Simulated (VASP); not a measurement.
# ScAlN2 (R-3m) in VASP: notebook

The runs below take ScAlN2 through single point, with PBE, r2SCAN.

Program: VASP 6.6.1. These are calculated values, not measurements. Logs are shortened: lines on timing, memory, paths and dates and some standing lists are left out, and cuts for length are marked.

## Step 1: The cell of the first run

The structure is trigonal, space group R-3m (No. 166). Conventional cell: a = 3.055 Å, b = 3.055 Å, c = 14.808 Å, α = 90.00°, β = 90.00°, γ = 120.00°. Sc (site symmetry -3m) has 6 N at 2.21 Å within 2.9 Å. Within 2.8 Å of Al (site symmetry -3m) lie 6 N at 2.10 Å. Within 2.9 Å of N (site symmetry 3m) lie 3 Al at 2.10 Å and 3 Sc at 2.21 Å and 3 N at 2.88 Å.

## Step 2: Single point, PBE

Input file INCAR:

```
PREC = Accurate
ENCUT = 1330
EDIFF = 1E-6
ISMEAR = 0
SIGMA = 0.01
LREAL = F
LASPH = T
NELM = 120
ALGO = Normal
ISIF = 2
LWAVE = F
LCHARG = F
GGA = PE
NBANDS = 20
GGA_COMPAT = F
```

Input file KPOINTS:

```
regular mesh
0
Gamma
  8 8 8
```

Input file POSCAR:

```
ScAlN2
1.0
    1.5276922857      0.8820135524      4.9358422706
   -1.5276922857      0.8820135524      4.9358422706
    0.0000000000     -1.7640271048      4.9358422706
Sc Al N
1 1 2
Direct
    1.0000000000      0.0000000000      0.0000000000
    0.5000000000      0.5000000000      0.5000000000
    0.2435541991      0.2435541991      0.2435541991
    0.7564458009      0.7564458009      0.7564458009
```

Potentials or basis: VASP PAW PBE potentials, release 64 (Sc_sv, Al, N_h).

Launch:

```console
$ cat potpaw_PBE.64/Sc_sv/POTCAR potpaw_PBE.64/Al/POTCAR potpaw_PBE.64/N_h/POTCAR > POTCAR
$ mpirun -np 1 vasp_std > vasp.out
```

OUTCAR:

```text
PREC = Accurate
   ENCUT = 1330
   EDIFF = 1E-6
   ISMEAR = 0
   LREAL = F
   LASPH = T
   NELM = 120
   ISIF = 2
   GGA = PE

 ion  position               nearest neighbor table
   1  0.000  0.000  0.000-   4 2.21   4 2.21   3 2.21   3 2.21   4 2.21   3 2.21   2 3.03   2 3.03
                             2 3.03   2 3.03   2 3.03   2 3.03
   2  0.500  0.500  0.500-   3 2.10   3 2.10   4 2.10   4 2.10   3 2.10   4 2.10   1 3.03   1 3.03
                             1 3.03   1 3.03   1 3.03   1 3.03
   3  0.244  0.244  0.244-   2 2.10   2 2.10   2 2.10   1 2.21   1 2.21   1 2.21
   4  0.756  0.756  0.756-   2 2.10   2 2.10   2 2.10   1 2.21   1 2.21   1 2.21

  LATTYP: Found a trigonal (rhomboedric) cell.
 ALAT       =     5.2415961831
 COS(alpha) =     0.8301073276

  Lattice vectors:

 A1 = (   1.5276922857,   0.8820135524,   4.9358422706)
 A2 = (  -1.5276922857,   0.8820135524,   4.9358422706)
 A3 = (   0.0000000000,  -1.7640271048,   4.9358422706)

Analysis of symmetry for initial positions (statically):
=====================================================================
 Subroutine PRICEL returns:
 Original cell was already a primitive cell.

 Routine SETGRP: Setting up the symmetry group for a
 trigonal (rhombohedral) supercell.

 Subroutine GETGRP returns: Found 12 space group operations
 (whereof 12 operations were pure point group operations)
 out of a pool of 12 trial point group operations.

The static configuration has the point symmetry D_3d.

Analysis of symmetry for dynamics (positions and initial velocities):
=====================================================================
 Subroutine PRICEL returns:
 Original cell was already a primitive cell.

 Routine SETGRP: Setting up the symmetry group for a
 trigonal (rhombohedral) supercell.

 Subroutine GETGRP returns: Found 12 space group operations
 (whereof 12 operations were pure point group operations)
 out of a pool of 12 trial point group operations.

The dynamic configuration has the point symmetry D_3d.

 Subroutine INISYM returns: Found 12 space group operations
 (whereof 12 operations are pure point group operations),
 and found     1 'primitive' translations

----------------------------------------------------------------------------------------

                                     Primitive cell

[... 92 lines left out ...]
   ENCUT  = 1330.0 eV  97.75 Ry    9.89 a.u.  15.59 15.59 15.59*2*pi/ulx,y,z
   NELM   =    120;   NELMIN=  2; NELMDL= -5     # of ELM steps
   EDIFF  = 0.1E-05   stopping-criterion for ELM
   LREAL  =      F    real-space projection
   EDIFFG = 0.1E-04   stopping-criterion for IOM
   NSW    =      0    number of steps for IOM
   IBRION =     -1    ionic relax: 0-MD 1-quasi-New 2-CG
   NFREE  =      0    steps in history (QN), initial steepest desc. (CG)
   ISIF   =      2    stress and relaxation
   ISYM   =      2    0-nonsym 1-usesym 2-fastsym
   POTIM  = 0.5000    time-step for ionic-motion
   TEBEG  =    0.0;   TEEND  =   0.0 temperature during run
   PSTRESS=    0.0 pullay stress
   NELECT =      24.0000    total number of electrons
   NUPDOWN=      -1.0000    fix difference up-down
   EMIN   =  10.00;   EMAX   =-10.00  energy-range for DOS
   EFERMI =   0.00;   METHOD = LEGACY
   ISMEAR =     0;   SIGMA  =   0.01  broadening in eV -4-tet -1-fermi 0-gaus
   EFERMI_NEDOS =   21; number of points for ismear=-14 and -15
   IALGO  =     38    algorithm
   IMIX   =      4    mixing-type and parameters
     AMIX     =   0.40;   BMIX     =  1.00
     AMIX_MAG =   1.60;   BMIX_MAG =  1.00
  volume/ion in A,a.u.               =       9.98        67.32
  Fermi-wavevector in a.u.,A,eV,Ry     =   1.381881  2.611377 25.981624  1.909595
  Thomas-Fermi vector in A             =   2.506624
   LORBIT       =      0    0 simple, 1 ext, 2 COOP (PROOUT), +10 PAW based schemes
   GGA     = PE    functional components
   LHFCALC =     F    Hartree Fock is set to
   AEXX    =    0.0000 exact exchange contribution
   IVDW    =     0    specifies the selected vdW correction
   LEPSILON=     F    determine dielectric tensor
   LRPA    =     F    only Hartree local field effects (RPA)
 non-spin polarized calculation
 Gauss-broadening in eV      SIGMA  =   0.01
  energy-cutoff  :     1330.00
  volume of cell :       39.90
 maximum number of plane-waves:      4417
 NGX is ok and might be reduce to    64
   NGX = 31   NGY = 31   NGZ = 31

 number of electron      24.0000000 magnetization

 Free energy of the ion-electron system (eV)
  ---------------------------------------------------
  ext. energy  EPLUGINS =         0.00000000
  ---------------------------------------------------
  free energy    TOTEN  =       -32.60790222 eV

  energy without entropy =      -32.60790222  energy(sigma->0) =      -32.60790222

 E-fermi :   8.0955     XC(G=0): -12.0391

 val. band max:        7.8726102728   @ k =   0.0000   0.0000   0.0000
 cond. band min:       8.6536376823   @ k =   0.5000   0.5000   0.0000
 fundamental gap:      0.7810274095
 Fermi energy:         8.0954670406

 k-point     1 :       0.0000    0.0000    0.0000
  band No.  band energies     occupation
      1     -40.5228      2.00000
      2     -19.3394      2.00000
      3     -18.8826      2.00000
      4     -18.8826      2.00000
      5      -7.9467      2.00000
      6      -5.1038      2.00000
[... 541 lines left out ...]
     19      16.6634      0.00000
     20      18.0326      0.00000

 [... further k-points ...]

------------------------ aborting loop because EDIFF is reached ----------------------------------------

  FORCE on cell =-STRESS in cart. coord.  units (eV):
  Direction    XX          YY          ZZ          XY          YZ          ZX
  --------------------------------------------------------------------------------------
  -------------------------------------------------------------------------------------
  Total        0.1366219      0.1366219      0.1548598      0.0000000      0.0000000      0.0000000
  in kB        5.4853847      5.4853847      6.2176391      0.0000000      0.0000000      0.0000000
  external PRESSURE =       5.7294695 kB  Pullay stress =       0.0000000 kB

 VOLUME and BASIS-vectors are now :
 -----------------------------------------------------------------------------
  energy-cutoff  :     1330.00
  volume of cell :       39.90
      direct lattice vectors                 reciprocal lattice vectors
     1.527692286  0.882013552  4.935842271     0.327291042  0.188961571  0.067533222
    -1.527692286  0.882013552  4.935842271    -0.327291042  0.188961571  0.067533222
     0.000000000 -1.764027105  4.935842271     0.000000000 -0.377923142  0.067533222

 POSITION                                       TOTAL-FORCE (eV/Angst)
 -----------------------------------------------------------------------------------
      0.00000      0.00000      0.00000        -0.000000      0.000000     -0.000000
      0.00000      0.00000      7.40376         0.000000     -0.000000     -0.000000
      0.00000      0.00000      3.60644        -0.000000      0.000000     -0.069910
      0.00000      0.00000     11.20109        -0.000000      0.000000      0.069910
 -----------------------------------------------------------------------------------
    total drift:                                0.000000      0.000000      0.000000

  FREE ENERGIE OF THE ION-ELECTRON SYSTEM (eV)
  ---------------------------------------------------
  free  energy   TOTEN  =       -32.6079022166 eV

  energy  without entropy=      -32.6079022166  energy(sigma->0) =      -32.60790222
```

Run time: 11 min. Hardware: 1 thread of Intel Xeon Platinum 8259CL at 2.50GHz (Skylake/Cascade Lake), shared host; peak memory 0.72 GiB.

Results:

| Item | Value |
| --- | --- |
| Free energy | -32.6079 eV |
| Pressure | 0.6 GPa |
| Largest force | 0.070 eV/Å |
| Band gap on the k mesh | 0.78 eV (least direct gap 2.60 eV) |

Forces on the atoms (eV/Å):
```
Sc   0.000  0.000  0.000
Al   0.000  0.000  0.000
N    0.000  0.000 -0.070
N    0.000  0.000  0.070
```

Caveat: semilocal functionals underestimate gaps, and a narrow one can read as zero. A k mesh can miss the band edges.

## Step 3: Single point, PBE (9.68 Å³/atom)

This run uses another cell than the first one, of 9.68 Å³/atom.

Input file INCAR:

```
SYSTEM = ScAlN2
PREC = Accurate
ENCUT = 1330
EDIFF = 1E-6
ISMEAR = 0
SIGMA = 0.01
LREAL = .FALSE.
LASPH = .TRUE.
NELM = 120
ALGO = Normal
ISIF = 2
LWAVE = .FALSE.
LCHARG = .FALSE.
GGA = PE
NBANDS = 20
GGA_COMPAT = .FALSE.
```

Input file KPOINTS:

```
Automatic mesh
0
G
  8 8 8
  0 0 0
```

Input file POSCAR:

```
ScAlN2
1.0
    1.5122599954      0.8731037154      4.8859818691
   -1.5122599954      0.8731037154      4.8859818691
    0.0000000000     -1.7462074309      4.8859818690
Sc Al N
1 1 2
Direct
    1.0000000000      0.0000000000      0.0000000000
    0.5000000000      0.5000000000      0.5000000000
    0.2435541991      0.2435541991      0.2435541991
    0.7564458009      0.7564458009      0.7564458009
```

Potentials or basis: VASP PAW PBE potentials, release 64 (Sc_sv, Al, N_h).

Launch:

```console
$ cat potpaw_PBE.64/Sc_sv/POTCAR potpaw_PBE.64/Al/POTCAR potpaw_PBE.64/N_h/POTCAR > POTCAR
$ mpirun -np 1 vasp_std > vasp.out
```

Run time: 16 min. Hardware: 1 thread of Intel Xeon 6975P-C (Granite Rapids), shared host; peak memory 0.7 GiB.

Results (log left out):

```yaml
Free_energy: -32.5761 eV
Pressure: 7.8 GPa
Largest_force: 0.135 eV/Å
Band_gap_on_the_k_mesh: 0.73 eV (least direct gap 2.59 eV)
```

Forces on the atoms (eV/Å):
```
Sc   0.000  0.000  0.000
Al   0.000  0.000  0.000
N    0.000  0.000 -0.135
N    0.000  0.000  0.135
```

Levels at points of the mesh, in eV from the valence-band top:
| k point | band 8 | band 9 | band 10 | band 11 | band 12 | band 13 | band 14 | band 15 | band 16 | band 17 |
| --- | --- | --- | --- | --- | --- | --- | --- | --- | --- | --- |
| (0.00, 0.00, 0.00) | -2.39 | -2.39 | -0.36 | -0.36 | 0.00 | 3.12 | 3.26 | 3.26 | 5.20 | 5.64 |
| (0.50, 0.00, 0.00) | -5.78 | -4.08 | -3.23 | -1.82 | -1.11 | 2.14 | 5.38 | 5.56 | 5.92 | 6.63 |
| (0.50, 0.50, 0.00) | -5.21 | -2.33 | -2.30 | -2.27 | -1.86 | 0.73 | 5.00 | 5.38 | 6.68 | 6.69 |
| (0.50, 0.50, 0.50) | -3.23 | -2.01 | -2.01 | -0.95 | -0.95 | 3.03 | 3.43 | 3.43 | 5.56 | 5.56 |

Caveat: the cell stands under pressure; semilocal functionals underestimate gaps, and a narrow one can read as zero.

## Step 4: Single point, r2SCAN (10.40 Å³/atom)

This run uses another cell than the first one, of 10.40 Å³/atom.

Input file POSCAR:

```
ScAlN2
1.0
    1.5482469344      0.8938807843      5.0117914074
   -1.5482469344      0.8938807843      5.0117914074
    0.0000000000     -1.7877615687      5.0117914074
Sc Al N
1 1 2
Direct
    1.0000000000      0.0000000000      0.0000000000
    0.5000000000      0.5000000000      0.5000000000
    0.2433103314      0.2433103314      0.2433103314
    0.7566896686      0.7566896686      0.7566896686
```

Input file INCAR.step1:

```
PREC = Accurate ; ENCUT = 1460
ISMEAR = 0 ; SIGMA = 0.01
LREAL = F ; LASPH = T
NELM = 120 ; NBANDS = 20
GGA = PE ; ALGO = Normal
EDIFF = 1E-5 ; LWAVE = T
LCHARG = F ; GGA_COMPAT = F
```

Input file INCAR.step2:

```
PREC = Accurate ; ENCUT = 1460
EDIFF = 1E-6 ; ISMEAR = 0
SIGMA = 0.01 ; LREAL = F
LASPH = T ; NELM = 120
ALGO = Normal ; ISIF = 2
LWAVE = F ; LCHARG = F
METAGGA = R2SCAN ; LMIXTAU = T
NBANDS = 20 ; ISTART = 1
GGA_COMPAT = F
```

Input file KPOINTS:

```
Automatic mesh
0
Gamma
  8 8 8
```

Launch:

```console
$ cat potpaw_PBE.64/Sc_sv/POTCAR potpaw_PBE.64/Al/POTCAR potpaw_PBE.64/N_h/POTCAR > POTCAR
$ cp INCAR.step1 INCAR
$ mpirun -np 1 vasp_std > vasp.out
$ cp INCAR.step2 INCAR
$ mpirun -np 1 vasp_std > vasp.out
```

Run time: 1.7 h. Hardware: 1 thread of Intel Xeon Platinum 8488C (Sapphire Rapids), shared host; peak memory 0.99 GiB.

Results (log left out):

* Free energy: -43.2943 eV
* Pressure: -11.7 GPa
* Band gap on the k mesh: 1.26 eV (least direct gap 3.09 eV)

Stress tensor (GPa, compression positive):
```
-11.78   0.00   0.00
  0.00 -11.78   0.00
  0.00   0.00 -11.69
```

Levels at points of the mesh, in eV from the valence-band top:
```tsv
k point	band 10	band 11	band 12	band 13	band 14	band 15
(0.00, 0.00, 0.00)	-0.32	-0.32	0.00	3.34	3.53	3.53
(0.50, 0.00, 0.00)	-3.05	-1.80	-1.08	2.46	5.45	5.62
(0.50, 0.50, 0.00)	-2.16	-2.15	-1.83	1.26	5.14	5.44
(0.50, 0.50, 0.50)	-1.84	-0.89	-0.89	3.31	3.68	3.68
```

Caveat: the cell stands under tension; the PAW data sets were made with another functional, which shifts forces and pressure a little. A k mesh can miss the band edges.

## Step 5: The runs side by side

```tsv
level	cell	cutoff (eV)	gap on the mesh (eV)	pressure (GPa)	largest force (eV/Å)
PBE	a = 5.242 Å, angles 33.9°, 4 atoms, atomic positions A	1330	0.78	0.6	0.07
PBE	a = 5.189 Å, angles 33.9°, 4 atoms, atomic positions A	1330	0.73	7.8	0.14
r2SCAN	a = 5.321 Å, angles 33.8°, 4 atoms, atomic positions B	1460	1.26	-11.7	-
```

Alike in all rows: task single point; potentials or basis VASP PAW PBE potentials, release 64 (Sc_sv, Al, N_h); no spin polarisation; k mesh 8 × 8 × 8; smearing gaussian 0.01 eV.

Caveats: semilocal functionals underestimate gaps, and a narrow one can read as zero (at least some runs); the cell stands under pressure (at least some runs); the cell stands under tension (at least some runs); the PAW data sets were made with another functional, which shifts forces and pressure a little (at least some runs).

Total energies depend on the potentials used, so only differences within one code and one set of settings carry meaning.
